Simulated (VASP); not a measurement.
Input of a VASP 6.6.1 run:

INCAR

```
PREC = Accurate
ENCUT = 500
EDIFF = 1E-6
ISMEAR = 1
SIGMA = 0.1
LREAL = False
LASPH = True
NELM = 120
ALGO = Normal
ISIF = 2
LWAVE = False
LCHARG = False
GGA = PE
NBANDS = 24
GGA_COMPAT = False
```

KPOINTS

```
Automatic mesh
0
Gamma
  10 10 10
```

The input POSCAR:

```
B7I
1.0
   -2.6938638113      2.6938638113      2.6938638113
    2.6938638113     -2.6938638113      2.6938638113
    2.6938638113      2.6938638113     -2.6938638113
B I
7 1
Direct
    0.5000000000      0.5000000000      0.5000000000
    0.0000000000      0.0000000000      0.5000000000
    0.0000000000      0.5000000000      0.0000000000
    0.5000000000      0.0000000000      0.0000000000
    0.0000000000      0.5000000000      0.5000000000
    0.5000000000      0.0000000000      0.5000000000
    0.5000000000      0.5000000000      0.0000000000
    0.0000000000      0.0000000000      0.0000000000
```

Potentials or basis: VASP PAW PBE potentials, release 64 (B, I).

Launch:

```bash
$ cat potpaw_PBE.64/B/POTCAR potpaw_PBE.64/I/POTCAR > POTCAR
$ mpirun -np 1 vasp_std > vasp.out
```

Task: Estimate the pressure.

Result: -0.1 GPa.

Task: Estimate the band gap on the k mesh.

Result: Zero (bands 14 and 15 overlap by 3.05 eV).

Caveat: spin-orbit coupling is left out, which moves the levels of the heavy elements.

Cost: the PBE single point behind this (8 atoms in its input) needed 2.6 min of wall time on one MPI rank of Intel Xeon 8481C. The host was shared with other jobs, which can slow a run.
